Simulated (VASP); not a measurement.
Here is a VASP 6.6.1 calculation.

INCAR

```
PREC = Accurate ; ENCUT = 600
EDIFF = 1E-6 ; ISMEAR = 1
SIGMA = 0.2 ; LREAL = False
LASPH = True ; NELM = 120
ALGO = Normal ; ISIF = 2
LWAVE = False ; LCHARG = False
GGA = PE ; NBANDS = 10
GGA_COMPAT = False
```

Contents of KPOINTS:

```
regular mesh
0
Gamma
  14 14 11
```

POSCAR

```
BeSi
1.0
    2.5556768585      0.0000000000      0.0000000000
    0.0000000000      2.5556768585      0.0000000000
    0.0000000000      0.0000000000      3.4196826506
Be Si
1 1
Direct
    0.0000000000      0.0000000000      0.0000000000
    0.5000000000      0.5000000000      0.5000000000
```

Potentials or basis: VASP PAW PBE potentials, release 64 (Be, Si).

Launch:

```console
$ cat potpaw_PBE.64/Be/POTCAR potpaw_PBE.64/Si/POTCAR > POTCAR
$ mpirun -np 1 vasp_std > vasp.out
```

**Question.** Estimate the pressure.

**Answer.** 0.0 GPa.

**Question.** What does it give for the band gap on the k mesh?

**Answer.** Zero (bands 3 and 4 overlap by 9.89 eV).

Time and hardware: the PBE single point behind this (2 atoms in its input) took 31 s on one MPI rank of Intel Xeon 8481C. The host was shared with other jobs.
